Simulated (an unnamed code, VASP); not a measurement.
# Two plane-wave programs on Ca3ZrN3

```xyz
7
Lattice="4.8006 0.0000 0.0000 0.0000 4.8006 0.0000 0.0000 0.0000 4.8006" Properties=species:S:1:pos:R:3 pbc="T T T"
Ca    0.0000    2.4003    2.4003
Ca    2.4003    0.0000    2.4003
Ca    2.4003    2.4003    0.0000
Zr    0.0000    0.0000    0.0000
N     2.4003    0.0000    0.0000
N     0.0000    2.4003    0.0000
N     0.0000    0.0000    2.4003
```

Alike in both runs: functional PBE; k mesh 3 × 3 × 3; occupations gaussian, width 0.15 eV; no spin polarisation.

The unnamed code relaxed the structure, and its values are those at the end. VASP's run is a single point on that final structure, the one shown.

```csv
,VASP,unnamed code
version,VASP 6.6.1,unnamed code
potentials or method,"VASP PAW PBE potentials, release 64 (Ca_sv, Zr_sv, N)","scalar-relativistic, plane waves, PAW"
plane-wave cutoff (eV),520,420
valence electrons in the cell,57,57
```

VASP gave:

```
gap on the k mesh at the Fermi level (eV) : none
pressure (GPa)                            : 0.2
```

**Question.** Estimate the unnamed code's values.

**Answer.** gap on the k mesh at the Fermi level (eV): none; pressure (GPa): -0.2.

A gap of «none» marks a metal or a gap that the smearing closes.

The k mesh is coarse, so the values compare programs but aren't converged.

Cost of the runs:

|  | unnamed code | VASP |
| --- | --- | --- |
| wall time | 7.5 s | not given |
| run on | 1 thread | 1 core |
| processor | AMD EPYC 7R43 (Zen 3) | AMD EPYC 9R45 (Zen 5) |
| launch command | `dft run input.yaml --threads 1 --pin off --max-ram 2560MiB --backend cpu --events-out ev --progress --plain --runs-dir out` | `mpirun -np 1 vasp_std > vasp.out` |

Each time is that of a single run on a shared host, so it is rough. The unnamed code's time covers its whole relaxation, of 5 steps. The unnamed code was a development build. These times show the scale of the cost.
